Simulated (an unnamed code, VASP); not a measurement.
One calculation of ZrS2, two programs

INCAR

```
SYSTEM = ZrS2
PREC = Accurate
ENCUT = 500
EDIFF = 1E-6
ISMEAR = 0
SIGMA = 0.02
LREAL = .False.
LASPH = .True.
NELM = 120
ALGO = Normal
ISIF = 2
LWAVE = .False.
LCHARG = .True.
GGA = PE
LELF = .True.
LVHAR = .True.
NBANDS = 60
GGA_COMPAT = .False.
```

The input KPOINTS:

```
regular mesh
0
Gamma
  2 2 2
  0 0 0
```

POSCAR

```
ZrS2
1.0
    7.3827654768     -0.0000005774      0.0000000000
   -3.6913822384      6.3936627418      0.0000000000
    0.0000000000      0.0000000000      6.0410770000
Zr S
4 8
Direct
    0.0000000000      0.0000000000      0.0000000000
    0.0000000000      0.5000000000      0.0000000000
    0.5000000000      0.0000000000      0.0000000000
    0.5000000000      0.5000000000      0.0000000000
    0.3333333333      0.1666666667      0.7620900000
    0.1666666667      0.3333333333      0.2379100000
    0.3333333333      0.6666666667      0.7620900000
    0.1666666667      0.8333333333      0.2379100000
    0.8333333333      0.1666666667      0.7620900000
    0.6666666667      0.3333333333      0.2379100000
    0.8333333333      0.6666666667      0.7620900000
    0.6666666667      0.8333333333      0.2379100000
```

Input for the unnamed code:

```yaml
crystal:
  lattice:
    - [3.691383, 0.0, 0.0]
    - [-1.845691, 3.196831, 0.0]
    - [0.0, 0.0, 6.041077]
  atoms:
    - { symbol: Zr, position: [0.0, 0.0, 0.0] }
    - { symbol: S, position: [0.6666666666666666, 0.3333333333333333, 0.76209] }
    - { symbol: S, position: [0.3333333333333333, 0.6666666666666666, 0.23791] }
  supercell: [2, 2, 1]
basis:
  ecutwfc: 476.19925930478996
kpoints:
  mp_grid:
    grid: [2, 2, 2]
hamiltonian:
  xc: pbe
  pseudopotentials:
    kind: paw
scf:
  occupations:
    method: gaussian
    width: 0.02
output:
  eigenvalues: true
```

Alike in both runs: task single point; functional PBE; k mesh 2 × 2 × 2; occupations gaussian, width 0.02 eV; no spin polarisation.

|  | VASP | unnamed code |
| --- | --- | --- |
| version | VASP 6.6.1 | unnamed code |
| potentials or method | VASP PAW PBE potentials, release 64 (Zr_sv, S), cutoff 500 eV | plane waves, PAW |
| valence electrons in the cell | 96 | 96 |

|  | VASP | unnamed code | unnamed code less VASP |
| --- | --- | --- | --- |
| gap on the k mesh at the Fermi level (eV) | 1.05 | 1.05 | 0.000 |

The k mesh is coarse, so the values compare programs but aren't converged.
